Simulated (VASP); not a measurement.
## Ta32F (a cell with a defect): single point with PBE

Ta32F (a cell with a defect):

```
Ta F
1.0
     0.00000    6.64148    6.64148
     6.64148    0.00000    6.64148
     6.64148    6.64148    0.00000
Ta F
32 1
Direct
  0.99198 0.99205 0.00826
  0.12026 0.12034 0.13336
  0.25025 0.25033 0.24996
  0.37491 0.37498 0.36729
  0.99955 0.99962 0.50065
  0.12024 0.12033 0.62652
  0.22291 0.22301 0.77723
  0.37490 0.37496 0.88332
  0.00059 0.49809 0.99960
  0.12601 0.62387 0.12529
  0.25178 0.74925 0.25104
  0.37613 0.88305 0.37065
  0.00063 0.49809 0.50220
  0.11688 0.63299 0.62530
  0.25177 0.74927 0.74841
  0.37366 0.86690 0.87996
  0.49802 0.00068 0.99960
  0.62380 0.12608 0.12528
  0.74919 0.25188 0.25101
  0.88298 0.37621 0.37065
  0.49800 0.00068 0.50221
  0.63292 0.11695 0.62531
  0.74919 0.25185 0.74843
  0.86682 0.37375 0.87995
  0.49954 0.49962 0.00066
  0.62955 0.62963 0.11722
  0.75783 0.75789 0.24242
  0.87489 0.87498 0.37642
  0.52686 0.52694 0.47328
  0.62954 0.62962 0.62407
  0.75024 0.75033 0.74995
  0.87488 0.87499 0.87420
  0.37509 0.37477 0.62596
```

```json
{
 "Program": "VASP 6.6.1",
 "Task": "single point",
 "Functional": "PBE",
 "Potentials or basis": "VASP PAW PBE potentials, release 64 (Ta_pv, F)",
 "Cutoff": "520 eV",
 "k mesh": "2 × 2 × 2",
 "Occupations": "methfessel-paxton, width 0.1 eV",
 "Spin": "no spin polarisation",
 "Dipole correction": "no",
 "Further INCAR settings": "LREAL = Auto; ALGO = Normal; EDIFF = 1e-07; NBANDS = 202"
}
```

| Quantity | Value |
| --- | --- |
| Pressure | 3.7 GPa |
| Largest force | 1.228 eV/Å |
| Band gap on the k mesh | zero (an odd number of electrons rules out a gap without spin polarisation) |

Forces in eV/Å, atoms in the order of the input:
```
Ta  -0.001 -0.001  0.700
Ta  -0.109 -0.109  0.017
Ta   0.002  0.003  0.133
Ta   0.016  0.016  0.000
Ta   0.000  0.001 -0.129
Ta   0.106  0.107  0.017
Ta   0.001  0.001 -1.228
Ta  -0.019 -0.020  0.001
Ta  -0.055  0.000  0.184
Ta  -0.262  0.266 -0.001
Ta   0.000  0.054 -0.188
Ta  -0.108  0.110 -0.018
Ta   0.000  0.055  0.187
Ta  -0.017  0.018  0.001
Ta  -0.054  0.000 -0.185
Ta   0.109 -0.107  0.018
Ta   0.000 -0.056  0.182
Ta   0.267 -0.261 -0.001
Ta   0.053 -0.001 -0.188
Ta   0.111 -0.109 -0.018
Ta   0.054 -0.001  0.187
Ta   0.019 -0.019  0.000
Ta   0.000 -0.054 -0.183
Ta  -0.106  0.109  0.018
Ta   0.001  0.003 -0.129
Ta   0.107  0.108 -0.017
Ta   0.000 -0.001 -0.701
Ta   0.263  0.264  0.000
Ta   0.001  0.000  1.227
Ta  -0.112 -0.111 -0.016
Ta   0.000  0.002  0.132
Ta  -0.265 -0.262 -0.001
F   -0.002 -0.005 -0.002
```

Stress tensor (GPa, compression positive):
```
2.93 0.00 0.00
0.00 2.93 0.00
0.00 0.00 5.16
```

Levels at points of the mesh, in eV from the Fermi level:
| k point | band 176 | band 177 | band 178 | band 179 | band 180 | band 181 | band 182 | band 183 |
| --- | --- | --- | --- | --- | --- | --- | --- | --- |
| (0.00, 0.00, 0.00) | -0.95 | -0.79 | -0.75 | -0.06 | -0.06 | 0.49 | 0.54 | 0.69 |
| (0.50, 0.00, 0.00) | -0.07 | -0.06 | -0.03 | -0.03 | 0.01 | 0.02 | 0.07 | 0.08 |
| (0.00, 0.50, 0.00) | -0.07 | -0.06 | -0.03 | -0.03 | 0.01 | 0.02 | 0.07 | 0.08 |
| (0.00, 0.00, 0.50) | -0.07 | -0.06 | -0.03 | -0.03 | 0.01 | 0.02 | 0.07 | 0.08 |
| (0.50, 0.50, 0.50) | -0.07 | -0.06 | -0.03 | -0.03 | 0.01 | 0.02 | 0.07 | 0.08 |
| (0.50, 0.50, 0.00) | -0.35 | -0.35 | -0.23 | -0.15 | -0.02 | -0.02 | 0.21 | 0.21 |
| (0.00, 0.50, 0.50) | -0.34 | -0.34 | -0.25 | -0.22 | 0.00 | 0.08 | 0.24 | 0.27 |
| (0.50, 0.00, 0.50) | -0.34 | -0.33 | -0.26 | -0.22 | 0.00 | 0.08 | 0.24 | 0.27 |

Run time: 7.6 min on 1 × NVIDIA H100 80GB with 1 thread of AMD EPYC 7R13 Processor (Zen 3) (shared host), peak memory 2 GiB.

Caveat: the k points lie up to 0.41 Å⁻¹ apart, too coarse for converged energies and pressures of a metal; spin-orbit coupling is left out, which moves the levels of the heavy elements.
